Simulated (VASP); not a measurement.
Here is a VASP 6.6.1 calculation.

INCAR

```
PREC = Accurate ; ENCUT = 500
EDIFF = 1E-6 ; ISMEAR = 0
SIGMA = 0.02 ; LREAL = F
LASPH = T ; NELM = 120
ALGO = Normal ; ISIF = 2
LWAVE = F ; LCHARG = F
NBANDS = 16 ; GGA_COMPAT = F
```

File KPOINTS:

```
regular mesh
0
Gamma
  8 8 8
```

POSCAR

```
CdTe
1.0
    0.0000000000      3.2356508892      3.2356508892
    3.2356508892      0.0000000000      3.2356508892
    3.2356508892      3.2356508892      0.0000000000
Cd Te
1 1
Direct
    0.0000000000      0.0000000000      0.0000000000
    0.2500000000      0.2500000000      0.2500000000
```

Potentials or basis: VASP PAW LDA potentials, release 64 (Cd, Te).

Launch:

```console
$ cat potpaw_LDA.64/Cd/POTCAR potpaw_LDA.64/Te/POTCAR > POTCAR
$ mpirun -np 1 vasp_std > vasp.out
```

(1) Estimate the pressure.

(2) Predict the band gap on the k mesh.

Results:

(1) -1.0 GPa.

(2) 0.57 eV.

Caveat: semilocal functionals underestimate gaps, and a narrow one can read as zero; spin-orbit coupling is left out, which moves the levels of the heavy elements.

The LDA single point behind this (2 atoms in its input) needed 19 s (wall time) on one MPI rank of Intel Xeon 8481C. The host was shared with other jobs.
